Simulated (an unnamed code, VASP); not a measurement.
**SiO2 in VASP and in the unnamed code**

Contents of INCAR:

```
SYSTEM = SiO2
ALGO     = Normal         ! electronic algorithm
EDIFF    = 1E-7           ! SCF threshold, eV
EDIFFG   = -0.04          ! ionic threshold
ENCUT    = 600            ! plane-wave cutoff, eV
GGA      = PE             ! functional
IBRION   = 2              ! ionic algorithm
ISIF     = 3              ! what is computed and relaxed
ISMEAR   = 0              ! smearing method
LASPH    = .True.         ! aspherical terms in the spheres
LCHARG   = .False.        ! write CHGCAR
LREAL    = .False.        ! projectors in reciprocal space
LWAVE    = .False.        ! write WAVECAR
NELM     = 60             ! most SCF steps
NSW      = 90             ! ionic steps
PREC     = Accurate       ! precision mode
SIGMA    = 0.1            ! smearing width, eV
```

KPOINTS

```
k-points
0
Gamma
  6 6 6
  0 0 0
```

Contents of POSCAR:

```
SiO2
1.0
   -2.4951521700      2.4951521700      3.6226437400
    2.4951521700     -2.4951521700      3.6226437400
    2.4951521700      2.4951521700     -3.6226437400
Si O
2 4
Direct
    0.5000000000      0.5000000000      0.0000000000
    0.2500000000      0.7500000000      0.5000000000
    0.8217442800      0.6340132000      0.1877310800
    0.3659868000      0.1782557200      0.8122689200
    0.3659868000      0.5537178800      0.1877310800
    0.4462821200      0.6340132000      0.8122689200
```

Input for the unnamed code:

```yaml
crystal:
  lattice:
    - [-2.49515217, 2.49515217, 3.62264374]
    - [2.49515217, -2.49515217, 3.62264374]
    - [2.49515217, 2.49515217, -3.62264374]
  atoms:
    - { symbol: Si, position: [0.5, 0.5, 0.0] }
    - { symbol: Si, position: [0.25, 0.75, 0.5] }
    - { symbol: O, position: [0.82174428, 0.6340132, 0.18773108] }
    - { symbol: O, position: [0.3659868, 0.17825572, 0.81226892] }
    - { symbol: O, position: [0.3659868, 0.55371788, 0.18773108] }
    - { symbol: O, position: [0.44628212, 0.6340132, 0.81226892] }
basis:
  ecutwfc: 420
kpoints:
  mp_grid: { grid: [6, 6, 6] }
hamiltonian:
  xc: pbe
scf:
  occupations: { method: gaussian, width: 0.1 }
  lower_state_search: "off"
output:
  forces: true
  stress: true
  eigenvalues: true
relax:
  adjacent_minimum: "off"
  f_tol: 0.04
  max_steps: 70
  cell: { stress_tol: 0.4 }
```

Alike in both runs: task relaxation of cell and atoms; functional PBE; k mesh 6 × 6 × 6; occupations gaussian, width 0.1 eV; no spin polarisation.

|  | VASP | unnamed code |
| --- | --- | --- |
| version | VASP 6.6.1 | unnamed code |
| potentials or method | VASP PAW PBE potentials, release 64 (Si, O) | scalar-relativistic, plane waves, PAW |
| plane-wave cutoff (eV) | 600 | 420 |
| valence electrons in the cell | 32 | 32 |

The unnamed code gave:

| Quantity | Value |
| --- | --- |
| gap on the k mesh at the Fermi level, each at its own relaxed structure (eV) | 5.37 |
| relaxed volume (Å³/atom) | 17.29 |
| relaxed length of the cell vector where the two differ most in proportion (Å) | 5.276 |

Task: What did VASP give for the same quantities?

Result: gap on the k mesh at the Fermi level, each at its own relaxed structure (eV): 5.37; relaxed volume (Å³/atom): 17.30; relaxed length of the cell vector where the two differ most in proportion (Å): 5.276.

Noted on VASP's run: the volume moved by over 15 %.

Run times:

- unnamed code: 34 s of wall time on 1 thread of an Intel Xeon Platinum 8488C (Sapphire Rapids), started by `dft run input.yaml --threads 1 --pin off --max-ram 2560MiB --backend cpu --events-out ev --progress --plain --runs-dir out`.

Each time is that of a single run on a shared host, so it is rough. The unnamed code's time covers its whole relaxation, of 8 steps. The unnamed code was a development build. These times show the scale of the cost.
